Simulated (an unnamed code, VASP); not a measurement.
**Te2Mo in VASP and in the unnamed code**

```
Te Mo
1.0
     3.50388    0.00000    0.00000
    -1.75194    3.03445    0.00000
     0.00000    0.00000   24.76772
Te Mo
4 2
Direct
  0.33333 0.66667 0.18169
  0.33333 0.66667 0.32841
  0.66667 0.66667 0.45478
  0.66667 0.66667 0.60150
  0.66667 0.33333 0.25505
  0.33333 0.00000 0.52814
```

Alike in both runs: task single point; functional PBE; dispersion D3(BJ); k mesh 9 × 9 × 1; occupations gaussian, width 0.05 eV; no spin polarisation.

```csv
,VASP,unnamed code
version,VASP 6.6.1,unnamed code
potentials or method,"VASP PAW PBE potentials, release 64 (Te, Mo_sv)","scalar-relativistic, plane waves, PAW"
plane-wave cutoff (eV),520,420
valence electrons in the cell,52,92
```

```tsv
	VASP	unnamed code	unnamed code less VASP
gap on the k mesh at the Fermi level (eV)	0.69	0.69	+0.005
least direct gap on the mesh (eV)	1.13	1.13	0.000
rms of the force components (eV/Å)	0.172	0.177	+0.0049
```

VASP's potentials hold 52 valence electrons a cell and the unnamed code's 92, so a difference there can come from the potentials and not from the codes.

Spin-orbit coupling is off throughout.

How long it took:

|  | VASP | unnamed code |
| --- | --- | --- |
| wall time | not given | 68 s |
| run on | 1 core | 2 threads |
| processor | AMD EPYC 7R43 (Zen 3) | Arm Neoverse N1 |
| launch command | `mpirun -np 1 vasp_std > vasp.out` | `dft run input.yaml --threads 2 --pin off --max-ram 6144MiB --backend cpu --events-out ev --progress --plain --runs-dir out` |

Each run was timed once on a host shared with other jobs, which can slow it. A time includes anything else that the run computed. The unnamed code was a development build.
